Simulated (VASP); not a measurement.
Input of a VASP 6.6.1 run:

Contents of INCAR:

```
PREC     = Accurate       # precision mode
ENCUT    = 520            # plane-wave cutoff, eV
EDIFF    = 1E-7           # SCF threshold, eV
ISMEAR   = 0              # smearing method
SIGMA    = 0.012          # smearing width, eV
LREAL    = False          # projectors in reciprocal space
LASPH    = True           # aspherical terms in the spheres
NELM     = 60             # most SCF steps
ALGO     = Normal         # electronic algorithm
ISIF     = 2              # what is computed and relaxed
LWAVE    = False          # write WAVECAR
LCHARG   = False          # write CHGCAR
GGA      = PE             # functional
NBANDS   = 10             # bands
```

The input KPOINTS:

```
Automatic mesh
0
Gamma
  9 9 9
```

Contents of POSCAR:

```
I
1.0
    0.0000000000      2.3656004428      3.9098401324
    2.1922454667      0.0000000000      3.9098401324
    2.1922454667      2.3656004428      0.0000000000
I
1
Direct
    0.0000000000      0.0000000000      0.0000000000
```

Potentials or basis: VASP PAW PBE potentials, release 64 (I).

Run with:

```sh
$ cat potpaw_PBE.64/I/POTCAR > POTCAR
$ mpirun -np 1 vasp_std > vasp.out
```

(1) Predict the band gap on the k mesh.

(2) What does it give for the pressure?

Answers

(1) zero (an odd number of electrons rules out a gap without spin polarisation).

(2) 0.4 GPa.

Caveat: spin-orbit coupling is left out, which moves the levels of the heavy elements; an odd number of electrons without spin polarisation forces a metal; a magnetic or distorted state may lie lower.

Timing: the PBE single point behind this took 38 s (wall time) on one MPI rank of virtual AMD Turin. The host was shared with other jobs.
